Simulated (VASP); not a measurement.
# Au: relaxation of cell and atoms with PBEsol

Crystal: Au.

```
Au
1.0
     2.88000    0.00000    0.00000
    -1.44000    2.49415    0.00000
     0.00000    0.00000    4.70304
Au
2
Direct
  0.33333 0.66667 0.25000
  0.66667 0.33333 0.75000
```

This isn't the form of Au at room conditions, which is fcc.

```json
{"Program": "VASP 6.6.1", "Task": "relaxation of cell and atoms", "Functional": "PBEsol", "Potentials or basis": "VASP PAW PBE potentials, release 64 (Au)", "Cutoff": "500 eV", "k mesh": "10 × 10 × 5", "Occupations": "fermi-dirac, width 0.1 eV", "Spin": "no spin polarisation", "Dipole correction": "no", "Further INCAR settings": "ALGO = Normal; EDIFF = 1e-07; IBRION = 2; EDIFFG = -0.02; NSW = 80; ISIF = 3"}
```

```
Relaxed volume                        : 17.04 Å³/atom
Relaxed cell                          : a = 2.854 Å, b = 2.854 Å, c = 4.831 Å, α = 90.00°, β = 90.00°, γ = 120.00°
Space group after relaxing (to 0.1 Å) : P6_3/mmc (No. 194)
Energy gained by relaxing             : 2.7 meV/atom
Ionic steps                           : 10
Pressure after relaxing               : 0.0 GPa
Band gap on the k mesh                : zero (bands 11 and 12 overlap by 5.03 eV)
```

Step by step:
```tsv
step	energy change (eV)	largest force (eV/Å)	pressure (GPa)	volume (Å³)
1	0.0000	0.0000	1.59	33.78
2	0.0010	0.0000	-2.44	34.61
3	-0.0022	0.0000	-0.31	34.15
4	-0.0035	0.0000	-0.22	34.13
5	-0.0050	0.0000	-0.03	34.09
6	-0.0049	0.0000	0.47	34.00
7	-0.0054	0.0000	0.17	34.05
8	-0.0054	0.0000	0.20	34.04
9	-0.0053	0.0000	-0.51	34.19
10	-0.0055	0.0000	0.02	34.08
```

Final structure:
```
CELL_PARAMETERS angstrom
2.85420 0.00000 0.00000
-1.42710 2.47181 0.00000
0.00000 0.00000 4.83111
ATOMIC_POSITIONS crystal
Au 0.33333 0.66667 0.25000
Au 0.66667 0.33333 0.75000
```

Levels at points of the mesh, in eV from the Fermi level:
```tsv
k point	band 8	band 9	band 10	band 11	band 12	band 13	band 14	band 15
(0.00, 0.00, 0.00)	-3.50	-3.50	-2.16	-2.16	-1.25	2.58	14.61	15.56
(0.50, 0.00, 0.00)	-1.94	-1.82	-1.65	0.38	1.62	5.68	7.23	7.31
```

Run time: 74 s on 1 thread of Intel Xeon 8481C, with other jobs on the host, peak memory 0.17 GiB.

Caveat: the PAW data sets were made with another functional, which shifts forces and pressure a little; spin-orbit coupling is left out, which moves the levels of the heavy elements.
